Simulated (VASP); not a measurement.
A run of VASP 6.6.1 is set up as follows.

INCAR

```
SYSTEM = Be3ZnSe4
ALGO = Normal
EDIFF = 1E-6
ENCUT = 600
GGA = PE
GGA_COMPAT = .False.
ISIF = 2
ISMEAR = 0
LASPH = .True.
LCHARG = .False.
LREAL = .False.
LWAVE = .False.
NBANDS = 31
NELM = 120
PREC = Accurate
SIGMA = 0.1
```

KPOINTS

```
k-points
0
Gamma
  4 4 4
  0 0 0
```

File POSCAR:

```
Be3ZnSe4
1.0
   -2.6612686324      2.6612686324      5.2918828334
    2.6612686324     -2.6612686324      5.2918828334
    2.6612686324      2.6612686324     -5.2918828334
Be Zn Se
3 1 4
Direct
    0.5000000000      0.5000000000      0.0000000000
    0.7500000000      0.2500000000      0.5000000000
    0.2500000000      0.7500000000      0.5000000000
    0.0000000000      0.0000000000      0.0000000000
    0.1348297605      0.1348297605      0.5328514357
    0.6019783248      0.6019783248      0.4671485643
    0.3980216752      0.8651702395      0.0000000000
    0.8651702395      0.3980216752      0.0000000000
```

Potentials or basis: VASP PAW PBE potentials, release 64 (Be, Zn, Se).

The run is started by

```bash
$ cat potpaw_PBE.64/Be/POTCAR potpaw_PBE.64/Zn/POTCAR potpaw_PBE.64/Se/POTCAR > POTCAR
$ mpirun -np 1 vasp_std > vasp.out
```

(1) Estimate the largest force.

(2) Estimate the band gap on the k mesh.

(3) Estimate the pressure.

## Answers

(1) 0.020 eV/Å.

(2) 2.72 eV.

(3) 0.3 GPa.

The PBE single point behind this (8 atoms in its input) needed 2 min of wall time on one MPI rank of Intel Xeon (Emerald Rapids). The host was shared with other jobs.
